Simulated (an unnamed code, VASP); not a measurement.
**Rh in VASP and in the unnamed code**

```
Rh
1.0
     2.64905    0.00000    0.00000
    -1.32452    2.29414    0.00000
     0.00000    0.00000    4.36206
Rh
2
Direct
  0.66667 0.33333 0.75000
  0.33333 0.66667 0.25000
```

Change from the starting cell: strain -0.030 along x and y, -0.015 along z, atoms carried along.

Alike in both runs: task single point; functional PBEsol; k mesh 18 × 18 × 12; occupations gaussian, width 0.15 eV; no spin polarisation.

```csv
,VASP,unnamed code
version,VASP 6.6.1,unnamed code
potentials or method,"VASP PAW PBE potentials, release 64 (Rh_pv)","scalar-relativistic, plane waves, PAW"
plane-wave cutoff (eV),520,420
valence electrons in the cell,30,34
```

The unnamed code gave:

| Quantity | Value |
| --- | --- |
| gap on the k mesh at the Fermi level (eV) | none |
| pressure (GPa) | 7.0 |
| traceless stress, the component that is largest in VASP (GPa) | -4.40 |

Problem. What did VASP give for the same quantities?

Solution. gap on the k mesh at the Fermi level (eV): none; pressure (GPa): 6.9; traceless stress, the component that is largest in VASP (GPa): -4.40.

VASP's potentials were made for PBE, not for PBEsol. A gap of «none» marks a metal or a gap that the smearing closes. The functional is the same, so the differences come from potentials, cutoffs and numerics. VASP's potentials hold 30 valence electrons a cell and the unnamed code's 34, so a difference there can come from the potentials and not from the codes.

Time and hardware:

- unnamed code: 4.2 s of wall time on 1 thread of an AMD EPYC 7R43 (Zen 3), started by `dft run input.yaml --threads 1 --pin off --max-ram 2560MiB --backend cpu --events-out ev --progress --plain --runs-dir out`.

Each time is that of a single run on a shared host, so it is rough. A run may also have computed things that aren't shown. The unnamed code was a development build.
